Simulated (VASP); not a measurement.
# H24C7SO7 in VASP: a series of runs

Runs on H24C7SO7. Level: PBE+D3(BJ). Tasks: single point.

Program: VASP 6.6.1. These are calculated values, not measurements. Logs are shortened: lines on timing, memory, paths and dates and some standing lists are left out, and cuts for length are marked.

## 1. The cell of the first run

The cell holds an amorphous packing of atoms, 39 atoms: a = 8.575 Å, b = 8.575 Å, c = 8.575 Å, α = 90.00°, β = 90.00°, γ = 90.00°.

## 2. Single point, PBE+D3(BJ)

Input file INCAR:

```
ALGO = Normal
EDIFF = 1E-7
ENCUT = 520
GGA = PE
ISIF = 2
ISMEAR = -1
IVDW = 12
LASPH = T
LCHARG = F
LREAL = Auto
LWAVE = F
NBANDS = 75
NELM = 80
PREC = Accurate
SIGMA = 0.05
```

Input file KPOINTS:

```
k-points
0
Gamma
  1 1 1
```

Input file POSCAR:

```
H24C7SO7
1.0
    8.5748860000      0.0000000000      0.0000000000
    0.0000000000      8.5748860000      0.0000000000
    0.0000000000      0.0000000000      8.5748860000
O C S H
7 7 1 24
Direct
    0.2619160185      1.0906500681      0.2793156667
    0.9283971822      0.6203464396      0.9603976076
    0.8353463824      0.4415452287      0.5431325851
    0.3183482556      0.6187953986      0.9516161498
    0.4694173194      0.4524025159      0.1841890376
    0.7609197370      0.6099206450      0.2239213443
    0.0912548575      0.3623488406      1.0682241140
    0.3164823416      1.0005380830      0.3670719354
    0.9540185141      0.7401964294      0.8426234471
    1.0033136301      0.4188976973      0.5265376123
    0.3623488406      0.7771998368      0.9688991784
    0.4427114250      0.4343847837      0.3474331904
    0.7724067702      0.7683134213      0.2730531928
    0.0290382869      0.2321780138      0.9737155689
    0.4084369168      0.8787638693      0.4743270056
    0.8450491353      0.7529546165      0.7812465379
    1.0298445950      0.5737918848      0.9739604701
    0.9822288016      0.8584720543      0.8979128119
    1.0585796709      0.7080677224      0.7702493071
    1.0605388806      0.4729392321      0.6267255331
    0.7785176386      0.4359708106      0.4457901831
    1.0530169147      0.2990593694      0.5054294599
    1.0408884736      0.4904554999      0.4275741975
    0.4108042952      0.8160691582      0.8592650678
    0.3332755677      0.5737918848      1.0558391097
    0.2549071789      0.8492007940      0.9939140882
    0.4501167712      0.8016782964      1.0564921796
    0.3209255493      0.4473295622      0.3660806686
    0.5787948668      0.4846711665      0.1605619013
    0.4725893732      0.3150362582      0.3879934964
    0.5123916516      0.5221643763      0.4246237209
    0.6832510660      0.7963254555      0.3628619669
    0.8152994687      0.6110168695      0.1208762426
    0.8889564246      0.8030077601      0.3255320246
    0.7553803048      0.8586119979      0.1817400255
   -0.0851439891      0.2743826565      0.9397909197
    0.1555705813      0.3099866284      1.1462193200
    0.1083046468      0.2196064181      0.8713585230
    0.0071721070      0.1281299833      1.0473608629
```

Potentials or basis: VASP PAW PBE potentials, release 64 (O, C, S, H).

Command:

```console
cat potpaw_PBE.64/O/POTCAR potpaw_PBE.64/C/POTCAR potpaw_PBE.64/S/POTCAR potpaw_PBE.64/H/POTCAR > POTCAR
mpirun -np 1 vasp_gam > vasp.out
```

OUTCAR:

```text
EDIFF = 1E-7
   ENCUT = 520
   GGA = PE
   ISIF = 2
   ISMEAR = -1
   IVDW = 12
   LASPH = T
   LREAL = Auto
   NELM = 80
   PREC = Accurate
 IVDW          = 12

 ion  position               nearest neighbor table
   1  0.262  0.091  0.279-   8 1.18
   2  0.928  0.620  0.960-  17 0.96   9 1.46
   3  0.835  0.442  0.543-  21 0.97  10 1.46
   4  0.318  0.619  0.952-  25 0.98  11 1.42
   5  0.469  0.452  0.184-  29 1.00  12 1.43
   6  0.761  0.610  0.224-  33 1.00  13 1.43
   7  0.091  0.362  0.068-  37 0.98  14 1.48
   8  0.316  0.001  0.367-   1 1.18  15 1.60
   9  0.954  0.740  0.843-  16 1.08  19 1.12  18 1.15   2 1.46
  10  0.003  0.419  0.527-  20 1.09  23 1.10  22 1.13   3 1.46
  11  0.362  0.777  0.969-  24 1.08  27 1.08  26 1.13   4 1.42
  12  0.443  0.434  0.347-  28 1.06  30 1.11  31 1.17   5 1.43
  13  0.772  0.768  0.273-  35 1.11  32 1.11  34 1.14   6 1.43
  14  0.029  0.232  0.974-  36 1.08  39 1.11  38 1.12   7 1.48
  15  0.408  0.879  0.474-   8 1.60
  16  0.845  0.753  0.781-   9 1.08
  17  0.030  0.574  0.974-   2 0.96
  18  0.982  0.858  0.898-   9 1.15
  19  0.059  0.708  0.770-   9 1.12
  20  0.061  0.473  0.627-  10 1.09
[... 17 lines left out ...]
  38  0.108  0.220  0.871-  14 1.12
  39  0.007  0.128  0.047-  14 1.11

  LATTYP: Found a simple cubic cell.
 ALAT       =     8.5748860000

  Lattice vectors:

 A1 = (   8.5748860000,   0.0000000000,   0.0000000000)
 A2 = (   0.0000000000,   8.5748860000,   0.0000000000)
 A3 = (   0.0000000000,   0.0000000000,   8.5748860000)

Analysis of symmetry for initial positions (statically):
=====================================================================
 Subroutine PRICEL returns:
 Original cell was already a primitive cell.

 Routine SETGRP: Setting up the symmetry group for a
 simple cubic supercell.

 Subroutine GETGRP returns: Found  1 space group operations
 (whereof  1 operations were pure point group operations)
 out of a pool of 48 trial point group operations.

The static configuration has the point symmetry C_1 .

Analysis of symmetry for dynamics (positions and initial velocities):
=====================================================================
 Subroutine PRICEL returns:
 Original cell was already a primitive cell.

 Routine SETGRP: Setting up the symmetry group for a
 simple cubic supercell.

 Subroutine GETGRP returns: Found  1 space group operations
 (whereof  1 operations were pure point group operations)
 out of a pool of 48 trial point group operations.

The dynamic configuration has the point symmetry C_1 .

 Subroutine INISYM returns: Found  1 space group operations
 (whereof  1 operations are pure point group operations),
 and found     1 'primitive' translations

----------------------------------------------------------------------------------------

                                     Primitive cell

  volume of cell :     630.5000

  direct lattice vectors                    reciprocal lattice vectors
     8.574886000  0.000000000  0.000000000     0.116619626  0.000000000  0.000000000
     0.000000000  8.574886000  0.000000000     0.000000000  0.116619626  0.000000000
     0.000000000  0.000000000  8.574886000     0.000000000  0.000000000  0.116619626

  length of vectors
     8.574886000  8.574886000  8.574886000     0.116619626  0.116619626  0.116619626

  position of ions in fractional coordinates (direct lattice)
     0.261916019  0.090650068  0.279315667
     0.928397182  0.620346440  0.960397608
     0.835346382  0.441545229  0.543132585
     0.318348256  0.618795399  0.951616150
     0.469417319  0.452402516  0.184189038
     0.760919737  0.609920645  0.223921344
[... 31 lines left out ...]
     0.108304647  0.219606418  0.871358523
     0.007172107  0.128129983  0.047360863

  ion indices of the primitive-cell ions
   primitive index   ion index
                 1           1
                 2           2
                 3           3
                 4           4
                 5           5
                 6           6
[... 31 lines left out ...]
                38          38
                39          39

----------------------------------------------------------------------------------------

 KPOINTS: k-points

Automatic generation of k-mesh.
 Grid dimensions read from file:
 generate k-points for:    1    1    1

 Generating k-lattice:

  Cartesian coordinates                     Fractional coordinates (reciprocal lattice)
     0.116619626  0.000000000  0.000000000     1.000000000  0.000000000  0.000000000
     0.000000000  0.116619626  0.000000000     0.000000000  1.000000000  0.000000000
     0.000000000  0.000000000  0.116619626     0.000000000  0.000000000  1.000000000

  Length of vectors
     0.116619626  0.116619626  0.116619626

  Shift w.r.t. Gamma in fractional coordinates (k-lattice)
     0.000000000  0.000000000  0.000000000

 Subroutine IBZKPT returns following result:
 ===========================================

 Found      1 irreducible k-points:

 Following reciprocal coordinates:
            Coordinates               Weight
  0.000000  0.000000  0.000000      1.000000
   k-points           NKPTS =      1   k-points in BZ     NKDIM =      1   number of bands    NBANDS=     75
   number of dos      NEDOS =    301   number of ions     NIONS =     39
   total plane-waves  NPLWV = 262144
   dimension x,y,z NGX =    64 NGY =   64 NGZ =   64
   dimension x,y,z NGXF=   128 NGYF=  128 NGZF=  128
   ions per type =               7   7   1  24
   NGX,Y,Z   is equivalent  to a cutoff of  12.41, 12.41, 12.41 a.u.
   NGXF,Y,Z  is equivalent  to a cutoff of  24.82, 24.82, 24.82 a.u.
 SYSTEM =  unknown system
   PREC   = accura    normal or accurate (medium, high low for compatibility)
   ISTART =      0    job   : 0-new  1-cont  2-samecut
   ICHARG =      2    charge: 1-file 2-atom 10-const
   ISPIN  =      1    spin polarized calculation?
   LNONCOLLINEAR =      F non collinear calculations
   LSORBIT =      F    spin-orbit coupling
   LASPH  =      T    aspherical Exc in radial PAW
   ENCUT  =  520.0 eV  38.22 Ry    6.18 a.u.  15.94 15.94 15.94*2*pi/ulx,y,z
   NELM   =     80;   NELMIN=  2; NELMDL= -5     # of ELM steps
   EDIFF  = 0.1E-06   stopping-criterion for ELM
   LREAL  =      T    real-space projection
   EDIFFG = 0.1E-05   stopping-criterion for IOM
   NSW    =      0    number of steps for IOM
   IBRION =     -1    ionic relax: 0-MD 1-quasi-New 2-CG
   NFREE  =      0    steps in history (QN), initial steepest desc. (CG)
   ISIF   =      2    stress and relaxation
   ISYM   =      2    0-nonsym 1-usesym 2-fastsym
   POTIM  = 0.5000    time-step for ionic-motion
   TEBEG  =    0.0;   TEEND  =   0.0 temperature during run
   PSTRESS=    0.0 pullay stress
   NELECT =     100.0000    total number of electrons
   NUPDOWN=      -1.0000    fix difference up-down
   EMIN   =  10.00;   EMAX   =-10.00  energy-range for DOS
   EFERMI =   0.00;   METHOD = LEGACY
   ISMEAR =    -1;   SIGMA  =   0.05  broadening in eV -4-tet -1-fermi 0-gaus
   EFERMI_NEDOS =   21; number of points for ismear=-14 and -15
   IALGO  =     38    algorithm
   IMIX   =      4    mixing-type and parameters
     AMIX     =   0.40;   BMIX     =  1.00
     AMIX_MAG =   1.60;   BMIX_MAG =  1.00
  volume/ion in A,a.u.               =      16.17       109.10
  Fermi-wavevector in a.u.,A,eV,Ry     =   0.886162  1.674603 10.684426  0.785283
  Thomas-Fermi vector in A             =   2.007292
   LORBIT       =      0    0 simple, 1 ext, 2 COOP (PROOUT), +10 PAW based schemes
   GGA     = PE    functional components
   LHFCALC =     F    Hartree Fock is set to
   AEXX    =    0.0000 exact exchange contribution
   IVDW    =    12    specifies the selected vdW correction
   LEPSILON=     F    determine dielectric tensor
   LRPA    =     F    only Hartree local field effects (RPA)
 non-spin polarized calculation
  energy-cutoff  :      520.00
  volume of cell :      630.50
 maximum number of plane-waves:      8536
 NGX is ok and might be reduce to    64
   NGX = 31   NGY = 31   NGZ = 31

 number of electron     100.0000012 magnetization

 Free energy of the ion-electron system (eV)
  ---------------------------------------------------
  ext. energy  EPLUGINS =         0.00000000
  ---------------------------------------------------
  free energy    TOTEN  =      -201.63646948 eV

  energy without entropy =     -201.63646948  energy(sigma->0) =     -201.63646948

 E-fermi :  -2.1942     XC(G=0):  -5.3825

 val. band max:       -3.4314422413   @ k =   0.0000   0.0000   0.0000
 cond. band min:      -0.1570893978   @ k =   0.0000   0.0000   0.0000
 fundamental gap:      3.2743528434
 Fermi energy:        -2.1942434093

 k-point     1 :       0.0000    0.0000    0.0000
  band No.  band energies     occupation
      1     -26.4929      2.00000
      2     -23.2204      2.00000
      3     -22.9375      2.00000
      4     -22.8108      2.00000
      5     -22.6771      2.00000
      6     -22.5622      2.00000
[... 54 lines left out ...]
     61       3.2731      0.00000
     62       3.5133      0.00000
 [bands above 62 left out]

------------------------ aborting loop because EDIFF is reached ----------------------------------------

 Edisp (eV)   -1.16756

 E8    (eV) :    -0.2668

  FORCE on cell =-STRESS in cart. coord.  units (eV):
  Direction    XX          YY          ZZ          XY          YZ          ZX
  --------------------------------------------------------------------------------------
  -------------------------------------------------------------------------------------
  Total      -5.66182    -6.27377    -1.49129    -0.63108    -0.60937     0.50189
  in kB     -14.38736   -15.94242    -3.78955    -1.60366    -1.54848     1.27536
  external pressure =      -11.37 kB  Pullay stress =        0.00 kB

 VOLUME and BASIS-vectors are now :
 -----------------------------------------------------------------------------
  energy-cutoff  :      520.00
  volume of cell :      630.50
      direct lattice vectors                 reciprocal lattice vectors
     8.574886000  0.000000000  0.000000000     0.116619626  0.000000000  0.000000000
     0.000000000  8.574886000  0.000000000     0.000000000  0.116619626  0.000000000
     0.000000000  0.000000000  8.574886000     0.000000000  0.000000000  0.116619626

 POSITION                                       TOTAL-FORCE (eV/Angst)
 -----------------------------------------------------------------------------------
      2.24590      0.77731      2.39510        -0.310547     -0.038123      0.192166
      7.96090      5.31940      8.23530        -0.065609      0.887680     -0.795017
      7.16300      3.78620      4.65730         0.855238     -0.675046      1.033843
      2.72980      5.30610      8.16000         0.049112      0.029160      0.432779
      4.02520      3.87930      1.57940         0.298112      0.172354     -0.244787
      6.52480      5.23000      1.92010         0.103413      0.586511     -0.357826
[... 31 lines left out ...]
      0.92870      1.88310      7.47180        -0.487389     -0.520132      0.409043
      0.06150      1.09870      0.40611         0.514342      0.045210     -0.390452
 -----------------------------------------------------------------------------------
    total drift:                                0.021199     -0.006613      0.009040

  FREE ENERGIE OF THE ION-ELECTRON SYSTEM (eV)
  ---------------------------------------------------
  free  energy   TOTEN  =      -202.8040307250 eV

  energy  without entropy=     -202.8040307250  energy(sigma->0) =     -202.80403073
```

Run time: 62 s. Hardware: 1 thread of Intel Xeon Platinum 8488C (Sapphire Rapids), shared host; peak memory 0.53 GiB.

Results:

```yaml
Free_energy: -202.8040 eV
Pressure: -1.1 GPa
Largest_force: 2.304 eV/Å
Band_gap_on_the_k_mesh: 3.27 eV
Dispersion_energy_per_atom: -0.030 eV
```

Forces in eV/Å, atoms in the order of the input:
```
O   -0.311 -0.038  0.192
O   -0.066  0.888 -0.795
O    0.855 -0.675  1.034
O    0.049  0.029  0.433
O    0.298  0.172 -0.245
O    0.103  0.587 -0.358
O   -0.080 -1.202  0.200
C    1.354 -1.133  0.679
C    0.927  0.637  1.055
C   -0.474  0.622 -0.959
C   -1.347  0.638 -0.348
C    2.173  0.359  0.676
C    0.343  1.196  0.949
C    0.291  1.193  0.486
S   -1.217  1.185 -0.813
H   -0.253 -0.045 -0.695
H    0.584 -0.681  0.567
H   -0.213 -0.980 -0.288
H   -0.934  0.158  0.144
H   -0.174 -0.253  0.399
H    0.503  0.020 -0.547
H   -0.860  0.339  0.338
H    0.193  0.019 -0.352
H    0.135  0.292 -0.610
H    0.160 -0.625 -0.220
H    0.695 -0.092 -0.042
H    0.332 -0.228  0.596
H   -1.182  0.398  0.288
H   -0.671  0.013  0.702
H    0.170  0.213 -0.084
H   -0.936 -0.959 -1.010
H    0.275 -0.418 -0.247
H    0.213 -0.340  0.058
H   -0.561 -0.705 -0.227
H   -0.182 -0.529 -0.294
H   -0.364  0.014 -0.586
H    0.142  0.405 -0.096
H   -0.487 -0.520  0.409
H    0.514  0.045 -0.390
```

Caveat: the k points lie up to 0.73 Å⁻¹ apart.

(Part 1 of 3 ends here.)
